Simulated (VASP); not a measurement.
# Si4IrPd (I422) in VASP: further runs

Si4IrPd is run at these levels: PBE; tasks: single point.

Everything below comes from runs of VASP 6.6.1. Logs are shortened: lines on timing, memory, paths and dates and some standing lists are left out, and cuts for length are marked.

**1. The cell of the first run**

Symmetry: I422, No. 97, tetragonal system. The conventional cell has a = 5.743 Å, b = 5.743 Å, c = 5.356 Å, α = 90.00°, β = 90.00°, γ = 90.00°. Si (site symmetry 2) has 11 Si at 2.39 to 3.17 Å and 2 Pd at 2.57 Å and 2 Ir at 2.57 Å within 3.2 Å. Within 3.4 Å of Pd (site symmetry 422) lie 8 Si at 2.57 Å and 2 Ir at 2.68 Å. Within 3.4 Å of Ir (site symmetry 422) lie 8 Si at 2.57 Å and 2 Pd at 2.68 Å.

The cell was generated, and may not be a known phase.

**2. Single point, PBE**

INCAR

```
SYSTEM = Si4IrPd
PREC = Accurate
ENCUT = 500
EDIFF = 1E-6
ISMEAR = 0
SIGMA = 0.1
LREAL = .False.
LASPH = .True.
NELM = 120
ALGO = Normal
ISIF = 2
LWAVE = .False.
LCHARG = .False.
GGA = PE
NBANDS = 26
GGA_COMPAT = .False.
```

KPOINTS

```
Automatic mesh
0
Gamma
  4 4 4
  0 0 0
```

POSCAR

```
Si4IrPd
1.0
   -2.8716971803      2.8716971803      2.6782267116
    2.8716971803     -2.8716971803      2.6782267116
    2.8716971803      2.8716971803     -2.6782267116
Si Pd Ir
4 1 1
Direct
    0.8968519072      0.3968519072      0.7937038143
    0.6031480928      0.1031480928      0.2062961857
    0.1031480928      0.8968519072      0.5000000000
    0.3968519072      0.6031480928      0.5000000000
    0.5000000000      0.5000000000      0.0000000000
    0.0000000000      0.0000000000      0.0000000000
```

Potentials or basis: VASP PAW PBE potentials, release 64 (Si, Pd, Ir).

On the command line:

```
cat potpaw_PBE.64/Si/POTCAR potpaw_PBE.64/Pd/POTCAR potpaw_PBE.64/Ir/POTCAR > POTCAR
mpirun -np 1 vasp_std > vasp.out
```

OUTCAR:

```text
SYSTEM = Si4IrPd
   PREC = Accurate
   ENCUT = 500
   EDIFF = 1E-6
   ISMEAR = 0
   LREAL = .False.
   LASPH = .True.
   NELM = 120
   ISIF = 2
   GGA = PE

 ion  position               nearest neighbor table
   1  0.897  0.397  0.794-   2 2.39   6 2.57   5 2.57   6 2.57   5 2.57   3 3.11   4 3.11   4 3.11
                             3 3.11
   2  0.603  0.103  0.206-   1 2.39   5 2.57   6 2.57   5 2.57   6 2.57   3 3.11   4 3.11   4 3.11
                             3 3.11
   3  0.103  0.897  0.500-   4 2.39   5 2.57   6 2.57   6 2.57   5 2.57   2 3.11   1 3.11   2 3.11
                             1 3.11
   4  0.397  0.603  0.500-   3 2.39   6 2.57   5 2.57   5 2.57   6 2.57   2 3.11   1 3.11   2 3.11
                             1 3.11
   5  0.500  0.500  0.000-   2 2.57   1 2.57   4 2.57   4 2.57   3 2.57   3 2.57   1 2.57   2 2.57
                             6 2.68   6 2.68
   6  0.000  0.000  0.000-   2 2.57   1 2.57   3 2.57   3 2.57   4 2.57   4 2.57   1 2.57   2 2.57
                             5 2.68   5 2.68

  LATTYP: Found a body centered tetragonal cell.
 ALAT       =     5.7433943606
 C/A-ratio  =     0.9326285271

  Lattice vectors:

 A1 = (  -2.8716971803,   2.8716971803,   2.6782267116)
 A2 = (   2.8716971803,  -2.8716971803,   2.6782267116)
 A3 = (   2.8716971803,   2.8716971803,  -2.6782267116)

Analysis of symmetry for initial positions (statically):
=====================================================================
 Subroutine PRICEL returns:
 Original cell was already a primitive cell.

 Routine SETGRP: Setting up the symmetry group for a
 body centered tetragonal supercell.

 Subroutine GETGRP returns: Found  8 space group operations
 (whereof  8 operations were pure point group operations)
 out of a pool of 16 trial point group operations.

The static configuration has the point symmetry D_4 .

Analysis of symmetry for dynamics (positions and initial velocities):
=====================================================================
 Subroutine PRICEL returns:
 Original cell was already a primitive cell.

 Routine SETGRP: Setting up the symmetry group for a
 body centered tetragonal supercell.

 Subroutine GETGRP returns: Found  8 space group operations
 (whereof  8 operations were pure point group operations)
 out of a pool of 16 trial point group operations.

The dynamic configuration has the point symmetry D_4 .

 Subroutine INISYM returns: Found  8 space group operations
 (whereof  8 operations are pure point group operations),
 and found     1 'primitive' translations

[... 95 lines left out ...]
   NFREE  =      0    steps in history (QN), initial steepest desc. (CG)
   ISIF   =      2    stress and relaxation
   ISYM   =      2    0-nonsym 1-usesym 2-fastsym
   POTIM  = 0.5000    time-step for ionic-motion
   TEBEG  =    0.0;   TEEND  =   0.0 temperature during run
   PSTRESS=    0.0 pullay stress
   NELECT =      35.0000    total number of electrons
   NUPDOWN=      -1.0000    fix difference up-down
   EMIN   =  10.00;   EMAX   =-10.00  energy-range for DOS
   EFERMI =   0.00;   METHOD = LEGACY
   ISMEAR =     0;   SIGMA  =   0.10  broadening in eV -4-tet -1-fermi 0-gaus
   EFERMI_NEDOS =   21; number of points for ismear=-14 and -15
   IALGO  =     38    algorithm
   IMIX   =      4    mixing-type and parameters
     AMIX     =   0.40;   BMIX     =  1.00
     AMIX_MAG =   1.60;   BMIX_MAG =  1.00
  volume/ion in A,a.u.               =      14.72        99.36
  Fermi-wavevector in a.u.,A,eV,Ry     =   1.202364  2.272139 19.669660  1.445679
  Thomas-Fermi vector in A             =   2.338147
   LORBIT       =      0    0 simple, 1 ext, 2 COOP (PROOUT), +10 PAW based schemes
   GGA     = PE    functional components
   LHFCALC =     F    Hartree Fock is set to
   AEXX    =    0.0000 exact exchange contribution
   IVDW    =     0    specifies the selected vdW correction
   LEPSILON=     F    determine dielectric tensor
   LRPA    =     F    only Hartree local field effects (RPA)
 non-spin polarized calculation
 Gauss-broadening in eV      SIGMA  =   0.10
  energy-cutoff  :      500.00
  volume of cell :       88.35
 maximum number of plane-waves:      2266
   NGX = 17   NGY = 17   NGZ = 17

 number of electron      34.9999997 magnetization

 Free energy of the ion-electron system (eV)
  ---------------------------------------------------
  ext. energy  EPLUGINS =         0.00000000
  ---------------------------------------------------
  free energy    TOTEN  =       -37.27321388 eV

  energy without entropy =      -37.26192194  energy(sigma->0) =      -37.26756791

 E-fermi :  10.2125     XC(G=0): -11.8420

 val. band max:       10.2002751839   @ k =   0.5000   0.0000  -0.0000
 cond. band min:      10.2370539102   @ k =  -0.2500   0.2500   0.0000
 fundamental gap:      0.0367787263
 Fermi energy:        10.2124646259

 k-point     1 :       0.0000    0.0000    0.0000
  band No.  band energies     occupation
      1      -2.9878      2.00000
      2       2.2387      2.00000
      3       2.2387      2.00000
      4       2.6100      2.00000
      5       3.7533      2.00000
      6       4.6584      2.00000
[... 366 lines left out ...]
     25      15.8195      0.00000
     26      16.4193      0.00000

------------------------ aborting loop because EDIFF is reached ----------------------------------------

  FORCE on cell =-STRESS in cart. coord.  units (eV):
  Direction    XX          YY          ZZ          XY          YZ          ZX
  --------------------------------------------------------------------------------------
  -------------------------------------------------------------------------------------
  Total        0.0871395      0.0871395     -0.1757457      0.0000000      0.0000000      0.0000000
  in kB        1.5803061      1.5803061     -3.1872108      0.0000000      0.0000000      0.0000000
  external PRESSURE =      -0.0088662 kB  Pullay stress =       0.0000000 kB

 VOLUME and BASIS-vectors are now :
 -----------------------------------------------------------------------------
  energy-cutoff  :      500.00
  volume of cell :       88.35
      direct lattice vectors                 reciprocal lattice vectors
    -2.871697180  2.871697180  2.678226712     0.000000000  0.174113066  0.186690693
     2.871697180 -2.871697180  2.678226712     0.174113066  0.000000000  0.186690693
     2.871697180  2.871697180 -2.678226712     0.174113066  0.174113066  0.000000000

 POSITION                                       TOTAL-FORCE (eV/Angst)
 -----------------------------------------------------------------------------------
      0.84343      3.71513      1.33911        -0.002181     -0.002181      0.000000
     -0.84343      2.02827      1.33911         0.002181      0.002181      0.000000
      3.71513     -0.84343      1.33911        -0.002181      0.002181      0.000000
      2.02827      0.84343      1.33911         0.002181     -0.002181     -0.000000
      0.00000      0.00000      2.67823         0.000000     -0.000000      0.000000
      0.00000      0.00000      0.00000         0.000000     -0.000000      0.000000
 -----------------------------------------------------------------------------------
    total drift:                                0.000000     -0.000000      0.000000

  FREE ENERGIE OF THE ION-ELECTRON SYSTEM (eV)
  ---------------------------------------------------
  free  energy   TOTEN  =       -37.2732138796 eV

  energy  without entropy=      -37.2619219363  energy(sigma->0) =      -37.26756791
```

OSZICAR:

```text
N       E                     dE             d eps       ncg     rms          rms(c)
DAV:   1     0.176598349008E+03    0.17660E+03   -0.14614E+04   676   0.117E+03
DAV:   2    -0.266214462873E+02   -0.20322E+03   -0.18612E+03   686   0.259E+02
DAV:   3    -0.385727889535E+02   -0.11951E+02   -0.11613E+02   904   0.600E+01
DAV:   4    -0.388601605593E+02   -0.28737E+00   -0.28561E+00   790   0.103E+01
DAV:   5    -0.388675208295E+02   -0.73603E-02   -0.73544E-02   876   0.163E+00    0.194E+01
DAV:   6    -0.378252667025E+02    0.10423E+01   -0.86594E+00   838   0.283E+01    0.875E+00
DAV:   7    -0.373625308383E+02    0.46274E+00   -0.19845E+00   830   0.146E+01    0.526E+00
DAV:   8    -0.372807055944E+02    0.81825E-01   -0.17910E-01   768   0.279E+00    0.107E+00
DAV:   9    -0.372735854458E+02    0.71201E-02   -0.19642E-02   952   0.145E+00    0.430E-01
DAV:  10    -0.372733870478E+02    0.19840E-03   -0.20701E-03   906   0.507E-01    0.301E-01
DAV:  11    -0.372732322790E+02    0.15477E-03   -0.46719E-04   856   0.217E-01    0.316E-02
DAV:  12    -0.372732161310E+02    0.16148E-04   -0.10583E-04   966   0.832E-02    0.159E-02
DAV:  13    -0.372732143032E+02    0.18278E-05   -0.94624E-06   882   0.249E-02    0.643E-03
DAV:  14    -0.372732138796E+02    0.42362E-06   -0.57504E-07   418   0.683E-03
   1 F= -.37273214E+02 E0= -.37267568E+02  d E =-.112919E-01
```

stdout:

```text
POSCAR found type information on POSCAR SiPdIr
 POSCAR found :  3 types and       6 ions
 scaLAPACK will be used
 LDA part: xc-table for (Slater+PW92), standard interpolation
 POSCAR, INCAR and KPOINTS ok, starting setup
 FFT: planning ... GRIDC
 FFT: planning ... GRID_SOFT
 FFT: planning ... GRID
 WAVECAR not read
 entering main loop
```

Run time: 18 s. Hardware: 1 thread of Intel Xeon 8481C, shared host; peak memory 0.22 GiB.

Results:

* Free energy: -37.2732 eV
* Pressure: 0.0 GPa
* Largest force: 0.003 eV/Å
* Band gap on the k mesh: zero (an odd number of electrons rules out a gap without spin polarisation)

Forces in eV/Å, atoms in the order of the input:
```
Si  -0.002 -0.002  0.000
Si   0.002  0.002  0.000
Si  -0.002  0.002  0.000
Si   0.002 -0.002  0.000
Pd   0.000  0.000  0.000
Ir   0.000  0.000  0.000
```

Stress tensor (GPa, compression positive):
```
 0.16  0.00  0.00
 0.00  0.16  0.00
 0.00  0.00 -0.32
```

Levels at points of the mesh, in eV from the Fermi level:
```tsv
k point	band 14	band 15	band 16	band 17	band 18	band 19	band 20	band 21	band 22	band 23
(0.00, 0.00, 0.00)	-2.78	-2.73	-2.70	-2.53	-2.53	0.08	0.88	0.88	1.45	3.14
(0.50, 0.00, 0.00)	-2.66	-2.52	-1.20	-0.42	-0.01	1.02	1.74	2.78	2.87	3.93
(0.50, 0.50, 0.00)	-2.94	-2.76	-2.33	-1.64	1.16	1.48	1.51	2.67	3.24	3.69
(0.50, 0.50, 0.50)	-2.75	-2.49	-0.70	-0.32	0.09	1.97	1.97	3.30	3.30	4.44
```

Caveat: the k points lie up to 0.40 Å⁻¹ apart, too coarse for converged energies and pressures of a metal; spin-orbit coupling is left out, which moves the levels of the heavy elements; an odd number of electrons without spin polarisation forces a metal; a magnetic or distorted state may lie lower.

**3. Single point, PBE**

INCAR

```
SYSTEM = Si4IrPd
  PREC = Accurate
  ENCUT = 500
  EDIFF = 1E-6
  ISMEAR = 0
  SIGMA = 0.1
  LREAL = .FALSE.
  LASPH = .TRUE.
  NELM = 120
  ALGO = Normal
  ISIF = 2
  LWAVE = .FALSE.
  LCHARG = .TRUE.
  GGA = PE
  LELF = .TRUE.
  LVHAR = .TRUE.
  NBANDS = 26
  GGA_COMPAT = .FALSE.
```

KPOINTS

```
Automatic mesh
0
G
  8 8 8
  0 0 0
```

POSCAR

```
Si4IrPd
1.0
   -2.8659859645      2.8659859645      2.6915619859
    2.8659859645     -2.8659859645      2.6915619859
    2.8659859645      2.8659859645     -2.6915619859
Si Pd Ir
4 1 1
Direct
    0.8970002872      0.3970002872      0.7940005744
    0.6029997128      0.1029997128      0.2059994256
    0.1029997128      0.8970002872      0.5000000000
    0.3970002872      0.6029997128      0.5000000000
    0.5000000000      0.5000000000      0.0000000000
    0.0000000000      0.0000000000      0.0000000000
```

Potentials or basis: VASP PAW PBE potentials, release 64 (Si, Pd, Ir).

On the command line:

```
cat potpaw_PBE.64/Si/POTCAR potpaw_PBE.64/Pd/POTCAR potpaw_PBE.64/Ir/POTCAR > POTCAR
mpirun -np 1 vasp_std > vasp.out
```

Run time: 1.8 min. Hardware: 1 thread of Intel Xeon 8481C, shared host; peak memory 0.3 GiB.

It converged, with:

```
Free energy            : -37.3018 eV
Pressure               : 0.0 GPa
Largest force          : 0.015 eV/Å
Band gap on the k mesh : zero (an odd number of electrons rules out a gap without spin polarisation)
```

Forces in eV/Å, atoms in the order of the input:
```
Si  -0.011 -0.011  0.000
Si   0.011  0.011  0.000
Si  -0.011  0.011  0.000
Si   0.011 -0.011  0.000
Pd   0.000  0.000  0.000
Ir   0.000  0.000  0.000
```

Levels at points of the mesh, in eV from the Fermi level:
| k point | band 14 | band 15 | band 16 | band 17 | band 18 | band 19 | band 20 | band 21 | band 22 | band 23 |
| --- | --- | --- | --- | --- | --- | --- | --- | --- | --- | --- |
| (0.00, 0.00, 0.00) | -2.83 | -2.80 | -2.70 | -2.57 | -2.57 | 0.08 | 0.86 | 0.86 | 1.44 | 3.02 |
| (0.50, 0.00, 0.00) | -2.67 | -2.55 | -1.21 | -0.46 | -0.06 | 0.96 | 1.71 | 2.76 | 2.85 | 3.86 |
| (0.50, 0.50, 0.00) | -2.93 | -2.82 | -2.37 | -1.64 | 1.09 | 1.43 | 1.51 | 2.65 | 3.23 | 3.65 |
| (0.50, 0.50, 0.50) | -2.81 | -2.49 | -0.74 | -0.38 | 0.06 | 1.95 | 1.95 | 3.26 | 3.26 | 4.43 |

Caveat: spin-orbit coupling is left out, which moves the levels of the heavy elements; an odd number of electrons without spin polarisation forces a metal; a magnetic or distorted state may lie lower.

The gap in the log of VASP goes by the Fermi energy; the results here count the filled bands.